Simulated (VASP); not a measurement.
# Be (Fd-3m) in VASP: a series of runs

Runs on Be. Level: PBE. Tasks: single point.

Everything below comes from runs of VASP 6.6.1. Logs are shortened: lines on timing, memory, paths and dates and some standing lists are left out, and cuts for length are marked.

### Step 1. The cell of the first run

It takes space group Fd-3m (No. 227, cubic). Conventional cell: a = 4.929 Å, b = 4.929 Å, c = 4.929 Å, α = 90.00°, β = 90.00°, γ = 90.00°. Be (site symmetry -43m) has 4 Be at 2.13 Å within 2.8 Å.

### Step 2. Single point, PBE (volume scaled by 1.02)

Contents of INCAR:

```
SYSTEM = Be
ALGO = Normal ; EDIFF = 1E-7
ENCUT = 520 ; GGA = PE
ISIF = 2 ; ISMEAR = -1
LASPH = .TRUE. ; LCHARG = .FALSE.
LREAL = .FALSE. ; LWAVE = .FALSE.
NBANDS = 9 ; NELM = 100
PREC = Accurate ; SIGMA = 0.08
```

Contents of KPOINTS:

```
k-points
0
G
  13 13 13
  0 0 0
```

Contents of POSCAR:

```
Be
1.0
    0.0000000000      2.4646760917      2.4646760917
    2.4646760917      0.0000000000      2.4646760917
    2.4646760917      2.4646760917      0.0000000000
Be
2
Direct
    0.0000000000      0.0000000000      0.0000000000
    0.2500000000      0.2500000000      0.2500000000
```

Potentials or basis: VASP PAW PBE potentials, release 64 (Be).

The run is started by

```bash
$ cat potpaw_PBE.64/Be/POTCAR > POTCAR
$ mpirun -np 1 vasp_std > vasp.out
```

OUTCAR:

```text
SYSTEM = Be
   EDIFF = 1E-7
   ENCUT = 520
   GGA = PE
   ISIF = 2
   ISMEAR = -1
   LASPH = .TRUE.
   LREAL = .FALSE.
   NELM = 100
   PREC = Accurate

 ion  position               nearest neighbor table
   1  0.000  0.000  0.000-   2 2.13   2 2.13   2 2.13   2 2.13
   2  0.250  0.250  0.250-   1 2.13   1 2.13   1 2.13   1 2.13

  LATTYP: Found a face centered cubic cell.
 ALAT       =     4.9293521834

  Lattice vectors:

 A1 = (   0.0000000000,   2.4646760917,   2.4646760917)
 A2 = (   2.4646760917,   0.0000000000,   2.4646760917)
 A3 = (   2.4646760917,   2.4646760917,   0.0000000000)

Analysis of symmetry for initial positions (statically):
=====================================================================
 Subroutine PRICEL returns:
 Original cell was already a primitive cell.

 Routine SETGRP: Setting up the symmetry group for a
 face centered cubic supercell.

 Subroutine GETGRP returns: Found 48 space group operations
 (whereof 24 operations were pure point group operations)
 out of a pool of 48 trial point group operations.

The static configuration has the point symmetry T_d .
 The point group associated with its full space group is O_h .

Analysis of symmetry for dynamics (positions and initial velocities):
=====================================================================
 Subroutine PRICEL returns:
 Original cell was already a primitive cell.

 Routine SETGRP: Setting up the symmetry group for a
 face centered cubic supercell.

 Subroutine GETGRP returns: Found 48 space group operations
 (whereof 24 operations were pure point group operations)
 out of a pool of 48 trial point group operations.

The dynamic configuration has the point symmetry T_d .
 The point group associated with its full space group is O_h .

 Subroutine INISYM returns: Found 48 space group operations
 (whereof 24 operations are pure point group operations),
 and found     1 'primitive' translations

----------------------------------------------------------------------------------------

                                     Primitive cell

  volume of cell :      29.9440

  direct lattice vectors                    reciprocal lattice vectors
     0.000000000  2.464676092  2.464676092    -0.202866414  0.202866414  0.202866414
     2.464676092  0.000000000  2.464676092     0.202866414 -0.202866414  0.202866414
     2.464676092  2.464676092  0.000000000     0.202866414  0.202866414 -0.202866414

  length of vectors
     3.485578356  3.485578356  3.485578356     0.351374936  0.351374936  0.351374936

  position of ions in fractional coordinates (direct lattice)
     0.000000000  0.000000000  0.000000000
     0.250000000  0.250000000  0.250000000

  ion indices of the primitive-cell ions
   primitive index   ion index
                 1           1
                 2           2

----------------------------------------------------------------------------------------

 KPOINTS: k-points

Automatic generation of k-mesh.
 Grid dimensions read from file:
 generate k-points for:   13   13   13

 Generating k-lattice:

  Cartesian coordinates                     Fractional coordinates (reciprocal lattice)
    -0.015605109  0.015605109  0.015605109     0.076923077  0.000000000  0.000000000
     0.015605109 -0.015605109  0.015605109     0.000000000  0.076923077  0.000000000
     0.015605109  0.015605109 -0.015605109     0.000000000  0.000000000  0.076923077

  Length of vectors
     0.027028841  0.027028841  0.027028841

  Shift w.r.t. Gamma in fractional coordinates (k-lattice)
     0.000000000  0.000000000  0.000000000

 Subroutine IBZKPT returns following result:
 ===========================================

 Found     84 irreducible k-points:

 Following reciprocal coordinates:
            Coordinates               Weight
  0.000000  0.000000  0.000000      1.000000
  0.076923  0.000000  0.000000      8.000000
  0.153846  0.000000  0.000000      8.000000
  0.230769  0.000000  0.000000      8.000000
  0.307692  0.000000  0.000000      8.000000
  0.384615  0.000000  0.000000      8.000000
[... 16 lines left out ...]
  0.384615  0.153846  0.000000     24.000000
  0.461538  0.153846  0.000000     24.000000
 [... further k-points ...]
   k-points           NKPTS =     84   k-points in BZ     NKDIM =     84   number of bands    NBANDS=      9
   number of dos      NEDOS =    301   number of ions     NIONS =      2
   total plane-waves  NPLWV =  21952
   dimension x,y,z NGX =    28 NGY =   28 NGZ =   28
   dimension x,y,z NGXF=    56 NGYF=   56 NGZF=   56
   ions per type =               2
   NGX,Y,Z   is equivalent  to a cutoff of  13.35, 13.35, 13.35 a.u.
   NGXF,Y,Z  is equivalent  to a cutoff of  26.71, 26.71, 26.71 a.u.
 SYSTEM =  Be
   PREC   = accura    normal or accurate (medium, high low for compatibility)
   ISTART =      0    job   : 0-new  1-cont  2-samecut
   ICHARG =      2    charge: 1-file 2-atom 10-const
   ISPIN  =      1    spin polarized calculation?
   LNONCOLLINEAR =      F non collinear calculations
   LSORBIT =      F    spin-orbit coupling
   LASPH  =      T    aspherical Exc in radial PAW
   ENCUT  =  520.0 eV  38.22 Ry    6.18 a.u.   6.48  6.48  6.48*2*pi/ulx,y,z
   NELM   =    100;   NELMIN=  2; NELMDL= -5     # of ELM steps
   EDIFF  = 0.1E-06   stopping-criterion for ELM
   LREAL  =      F    real-space projection
   EDIFFG = 0.1E-05   stopping-criterion for IOM
   NSW    =      0    number of steps for IOM
   IBRION =     -1    ionic relax: 0-MD 1-quasi-New 2-CG
   NFREE  =      0    steps in history (QN), initial steepest desc. (CG)
   ISIF   =      2    stress and relaxation
   ISYM   =      2    0-nonsym 1-usesym 2-fastsym
   POTIM  = 0.5000    time-step for ionic-motion
   TEBEG  =    0.0;   TEEND  =   0.0 temperature during run
   PSTRESS=    0.0 pullay stress
   NELECT =       4.0000    total number of electrons
   NUPDOWN=      -1.0000    fix difference up-down
   EMIN   =  10.00;   EMAX   =-10.00  energy-range for DOS
   EFERMI =   0.00;   METHOD = LEGACY
   ISMEAR =    -1;   SIGMA  =   0.08  broadening in eV -4-tet -1-fermi 0-gaus
   EFERMI_NEDOS =   21; number of points for ismear=-14 and -15
   IALGO  =     38    algorithm
   IMIX   =      4    mixing-type and parameters
     AMIX     =   0.40;   BMIX     =  1.00
     AMIX_MAG =   1.60;   BMIX_MAG =  1.00
  volume/ion in A,a.u.               =      14.97       101.04
  Fermi-wavevector in a.u.,A,eV,Ry     =   0.836871  1.581456  9.528873  0.700352
  Thomas-Fermi vector in A             =   1.950667
   LORBIT       =      0    0 simple, 1 ext, 2 COOP (PROOUT), +10 PAW based schemes
   GGA     = PE    functional components
   LHFCALC =     F    Hartree Fock is set to
   AEXX    =    0.0000 exact exchange contribution
   IVDW    =     0    specifies the selected vdW correction
   LEPSILON=     F    determine dielectric tensor
   LRPA    =     F    only Hartree local field effects (RPA)
 non-spin polarized calculation
  energy-cutoff  :      520.00
  volume of cell :       29.94
 maximum number of plane-waves:       869
 NGX is ok and might be reduce to    28
   NGX = 13   NGY = 13   NGZ = 13

 number of electron       4.0000000 magnetization

 Free energy of the ion-electron system (eV)
  ---------------------------------------------------
  ext. energy  EPLUGINS =         0.00000000
  ---------------------------------------------------
  free energy    TOTEN  =        -4.27398570 eV

  energy without entropy =       -4.25636266  energy(sigma->0) =       -4.26517418

 E-fermi :   1.6663     XC(G=0):  -8.4897

 val. band max:        1.6625013643   @ k =  -0.4615   0.3846   0.1538
 cond. band min:       1.6792447034   @ k =  -0.3846   0.3077   0.0769
 fundamental gap:      0.0167433391
 Fermi energy:         1.6663491315

 k-point     1 :       0.0000    0.0000    0.0000
  band No.  band energies     occupation
      1      -5.5280      2.00000
      2       6.3823      0.00000
      3       6.3823      0.00000
      4       6.3823      0.00000
      5       8.8960      0.00000
      6       8.8960      0.00000
      7       8.8960      0.00000
      8      15.4396      0.00000
      9      15.8495      0.00000

 k-point     2 :       0.0769    0.0000    0.0000
  band No.  band energies     occupation
      1      -5.4399      2.00000
      2       5.6699      0.00000
      3       6.1840      0.00000
      4       6.1840      0.00000
      5       9.1545      0.00000
      6       9.1545      0.00000
      7       9.4077      0.00000
      8      15.2510      0.00000
      9      16.0305      0.00000

 k-point     3 :       0.1538    0.0000    0.0000
  band No.  band energies     occupation
      1      -5.1760      2.00000
      2       4.2997      0.00000
      3       5.7735      0.00000
      4       5.7735      0.00000
      5       9.6848      0.00000
      6       9.6848      0.00000
      7      10.2103      0.00000
      8      14.8227      0.00000
      9      15.9994      0.00000

 k-point     4 :       0.2308    0.0000    0.0000
  band No.  band energies     occupation
      1      -4.7372      2.00000
      2       2.8056      0.00000
      3       5.3615      0.00000
      4       5.3615      0.00000
      5      10.1098      0.00000
      6      10.1098      0.00000
      7      10.8692      0.00000
      8      14.3509      0.00000
      9      15.7901      0.00000
[... 205 lines left out ...]
 k-point    22 :       0.3077    0.1538    0.0000
  band No.  band energies     occupation
      1      -4.2414      2.00000
      2       2.4753      0.00008
      3       4.0636      0.00000
      4       4.7059      0.00000
      5       8.9773      0.00000
      6      11.3866      0.00000
      7      11.9517      0.00000
      8      12.4688      0.00000
      9      17.0850      0.00000

 k-point    23 :       0.3846    0.1538    0.0000
  band No.  band energies     occupation
      1      -3.5754      2.00000
      2       1.1062      1.99818
      3       3.9074      0.00000
      4       4.2167      0.00000
      5       9.1336      0.00000
      6      11.8079      0.00000
      7      11.8855      0.00000
      8      13.0402      0.00000
      9      16.8407      0.00000

 k-point    24 :       0.4615    0.1538    0.0000
  band No.  band energies     occupation
      1      -2.7448      2.00000
      2      -0.1904      2.00000
      3       3.7728      0.00000
      4       3.9083      0.00000
      5       9.1846      0.00000
      6      11.6155      0.00000
      7      12.4124      0.00000
      8      13.6905      0.00000
      9      16.6177      0.00000

 [... further k-points ...]

------------------------ aborting loop because EDIFF is reached ----------------------------------------

  FORCE on cell =-STRESS in cart. coord.  units (eV):
  Direction    XX          YY          ZZ          XY          YZ          ZX
  --------------------------------------------------------------------------------------
  -------------------------------------------------------------------------------------
  Total       -0.1535162     -0.1535162     -0.1535162     -0.0000000      0.0000000      0.0000000
  in kB       -8.2140114     -8.2140114     -8.2140114     -0.0000000      0.0000000      0.0000000
  external PRESSURE =      -8.2140114 kB  Pullay stress =       0.0000000 kB

 VOLUME and BASIS-vectors are now :
 -----------------------------------------------------------------------------
  energy-cutoff  :      520.00
  volume of cell :       29.94
      direct lattice vectors                 reciprocal lattice vectors
     0.000000000  2.464676092  2.464676092    -0.202866414  0.202866414  0.202866414
     2.464676092  0.000000000  2.464676092     0.202866414 -0.202866414  0.202866414
     2.464676092  2.464676092  0.000000000     0.202866414  0.202866414 -0.202866414

 POSITION                                       TOTAL-FORCE (eV/Angst)
 -----------------------------------------------------------------------------------
      0.00000      0.00000      0.00000        -0.000000     -0.000000      0.000000
      1.23234      1.23234      1.23234         0.000000      0.000000     -0.000000
 -----------------------------------------------------------------------------------
    total drift:                                0.000000      0.000000     -0.000000

  FREE ENERGIE OF THE ION-ELECTRON SYSTEM (eV)
  ---------------------------------------------------
  free  energy   TOTEN  =        -4.2739857023 eV

  energy  without entropy=       -4.2563626610  energy(sigma->0) =       -4.26517418
```

Run time: 48 s. Hardware: 1 thread of AMD EPYC 7R13, shared host; peak memory 0.13 GiB.

Results:

```
Free energy            : -4.2740 eV
Pressure               : -0.8 GPa
Band gap on the k mesh : zero (band 2 reaches 6.38 eV, above the bottom of band 3 at 0.39 eV)
```

### Step 3. Single point, PBE (volume scaled by 1.04)

Contents of INCAR:

```
SYSTEM = Be
  ALGO = Normal
  EDIFF = 1E-6
  ENCUT = 520
  GGA = PE
  ISIF = 2
  ISMEAR = -1
  LASPH = .TRUE.
  LCHARG = .TRUE.
  LELF = .TRUE.
  LREAL = .FALSE.
  LVHAR = .TRUE.
  LWAVE = .FALSE.
  NBANDS = 9
  NELM = 100
  PREC = Accurate
  SIGMA = 0.08
```

KPOINTS is that of step 2.

Contents of POSCAR:

```
Be
1.0
    0.0000000000      2.4806809303      2.4806809303
    2.4806809303      0.0000000000      2.4806809303
    2.4806809303      2.4806809303      0.0000000000
Be
2
Direct
    0.0000000000      0.0000000000      0.0000000000
    0.2500000000      0.2500000000      0.2500000000
```

Potentials or basis: VASP PAW PBE potentials, release 64 (Be).

The run is started by

```bash
$ cat potpaw_PBE.64/Be/POTCAR > POTCAR
$ mpirun -np 1 vasp_std > vasp.out
```

OUTCAR:

```text
SYSTEM = Be
   EDIFF = 1E-6
   ENCUT = 520
   GGA = PE
   ISIF = 2
   ISMEAR = -1
   LASPH = .TRUE.
   LREAL = .FALSE.
   NELM = 100
   PREC = Accurate

 ion  position               nearest neighbor table
   1  0.000  0.000  0.000-   2 2.15   2 2.15   2 2.15   2 2.15
   2  0.250  0.250  0.250-   1 2.15   1 2.15   1 2.15   1 2.15

  LATTYP: Found a face centered cubic cell.
 ALAT       =     4.9613618606

  Lattice vectors:

 A1 = (   0.0000000000,   2.4806809303,   2.4806809303)
 A2 = (   2.4806809303,   0.0000000000,   2.4806809303)
 A3 = (   2.4806809303,   2.4806809303,   0.0000000000)

Analysis of symmetry for initial positions (statically):
=====================================================================
 Subroutine PRICEL returns:
 Original cell was already a primitive cell.

 Routine SETGRP: Setting up the symmetry group for a
 face centered cubic supercell.

 Subroutine GETGRP returns: Found 48 space group operations
 (whereof 24 operations were pure point group operations)
 out of a pool of 48 trial point group operations.

The static configuration has the point symmetry T_d .
 The point group associated with its full space group is O_h .
[... 170 lines left out ...]
  band No.  band energies     occupation
      1      -5.5488      2.00000
      2       6.2195      0.00000
      3       6.2195      0.00000
      4       6.2195      0.00000
      5       8.7153      0.00000
      6       8.7153      0.00000
      7       8.7153      0.00000
      8      15.0883      0.00000
      9      15.5513      0.00000
[... 265 lines left out ...]
 k-point    24 :       0.4615    0.1538    0.0000
  band No.  band energies     occupation
      1      -2.7988      2.00000
      2      -0.2677      2.00000
      3       3.6439      0.00000
      4       3.7873      0.00000
      5       9.0079      0.00000
      6      11.4015      0.00000
      7      12.1682      0.00000
      8      13.4163      0.00000
      9      16.3441      0.00000

 [... further k-points ...]

------------------------ aborting loop because EDIFF is reached ----------------------------------------

  FORCE on cell =-STRESS in cart. coord.  units (eV):
  Direction    XX          YY          ZZ          XY          YZ          ZX
  --------------------------------------------------------------------------------------
  -------------------------------------------------------------------------------------
  Total       -0.3034857     -0.3034857     -0.3034857     -0.0000000      0.0000000      0.0000000
  in kB      -15.9259759    -15.9259759    -15.9259759     -0.0000000      0.0000000      0.0000000
  external PRESSURE =     -15.9259759 kB  Pullay stress =       0.0000000 kB

 VOLUME and BASIS-vectors are now :
 -----------------------------------------------------------------------------
  energy-cutoff  :      520.00
  volume of cell :       30.53
      direct lattice vectors                 reciprocal lattice vectors
     0.000000000  2.480680930  2.480680930    -0.201557562  0.201557562  0.201557562
     2.480680930  0.000000000  2.480680930     0.201557562 -0.201557562  0.201557562
     2.480680930  2.480680930  0.000000000     0.201557562  0.201557562 -0.201557562

 POSITION                                       TOTAL-FORCE (eV/Angst)
 -----------------------------------------------------------------------------------
      0.00000      0.00000      0.00000         0.000000      0.000000      0.000000
      1.24034      1.24034      1.24034        -0.000000     -0.000000     -0.000000
 -----------------------------------------------------------------------------------
    total drift:                                0.000000      0.000000     -0.000000

  FREE ENERGIE OF THE ION-ELECTRON SYSTEM (eV)
  ---------------------------------------------------
  free  energy   TOTEN  =        -4.2695478907 eV

  energy  without entropy=       -4.2516330961  energy(sigma->0) =       -4.26059049
```

It took 44 s on 1 thread of AMD EPYC 7R13, shared host; peak memory 0.13 GiB.

Results:

```yaml
Free_energy: -4.2695 eV
Pressure: -1.6 GPa
Band_gap_on_the_k_mesh: zero (band 2 reaches 6.22 eV, above the bottom of band 3 at 0.32 eV)
```
